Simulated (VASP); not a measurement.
A run of VASP 6.6.1 is set up as follows.

File INCAR:

```
SYSTEM = Hf7SiO15
  ALGO = Normal
  EDIFF = 1E-6
  ENCUT = 520
  GGA = PE
  GGA_COMPAT = .False.
  ISIF = 2
  ISMEAR = -1
  LASPH = .True.
  LCHARG = .False.
  LREAL = .False.
  LWAVE = .False.
  NBANDS = 99
  NELM = 120
  PREC = Accurate
  SIGMA = 0.01
```

File KPOINTS:

```
k-points
0
Gamma
  1 1 1
  0 0 0
```

POSCAR

```
Hf7SiO15
1.0
   -0.8929106200      5.2124939800      5.2775973300
    4.2687115500      0.0000000000      5.2725637200
    5.1616221700      5.2124939800     -0.0050336100
Hf Si O
7 1 15
Direct
    0.4487825648      0.2634941575      0.0175621465
    0.9351729630      0.7584379250      0.5025459156
    0.0168038081      0.7703841252      0.9470582163
    0.5118524461      0.3017262819      0.4287479687
    0.0846978266      0.2067523690      0.4817741945
    0.5499575062      0.7436457252      0.9755895794
    0.9928428503      0.2262191827      0.0444673166
    0.4722454686      0.6838944350      0.5493890926
    0.1993735313      0.8276089873      0.5984447522
    0.6587731758      0.3420930180      0.1040584006
    0.0942442156      0.4123799898      0.1404148564
    0.6254324190      0.7615533243      0.6114683860
    0.3376525528      0.6480239395      0.9493632261
    0.8741500752      0.1344584244      0.4091920305
    0.4004992653      0.1242620610      0.3433893636
    0.8950795705      0.5997804291      0.8528833115
    0.3010343407      0.0280849064      0.0541344148
    0.0360688588      0.1360893344      0.7935856245
    0.5466431527      0.6349892936      0.3172584685
    0.1864865538      0.4693544279      0.4799869257
    0.7009075520      0.9829884461      0.9398906979
    0.4775252761      0.4052659882      0.6867573156
    0.9433771237      0.8754439787      0.1984162334
```

Potentials or basis: VASP PAW PBE potentials, release 64 (Hf_pv, Si, O).

Command:

```bash
$ cat potpaw_PBE.64/Hf_pv/POTCAR potpaw_PBE.64/Si/POTCAR potpaw_PBE.64/O/POTCAR > POTCAR
$ mpirun -np 1 vasp_gam > vasp.out
```

Q: Estimate the largest force.

A: 0.203 eV/Å.

Q: Estimate the pressure.

A: -4.1 GPa.

Forces in eV/Å, atoms in the order of the input:
```
Hf  -0.037  0.002 -0.041
Hf  -0.040 -0.056 -0.016
Hf   0.042  0.061  0.007
Hf   0.038 -0.147  0.090
Hf  -0.064  0.081  0.026
Hf   0.023  0.038 -0.028
Hf  -0.023  0.002 -0.026
Si   0.043  0.005  0.043
O    0.157 -0.084 -0.014
O    0.046  0.027  0.013
O   -0.046 -0.022  0.002
O    0.000  0.120  0.107
O    0.003  0.024 -0.007
O   -0.040  0.042 -0.001
O    0.081 -0.102  0.067
O    0.045  0.007  0.010
O   -0.018 -0.038  0.040
O   -0.009 -0.007 -0.017
O   -0.165 -0.081 -0.085
O   -0.027 -0.009 -0.015
O    0.040  0.011 -0.031
O   -0.023  0.091 -0.135
O   -0.028  0.034  0.010
```

Caveat: the k points lie up to 1.11 Å⁻¹ apart, too coarse for converged energies, forces and pressures.

The PBE single point behind this (23 atoms in its input) took 70 s on one MPI rank of Intel Xeon 8481C. The host was shared with other jobs, which can slow a run.
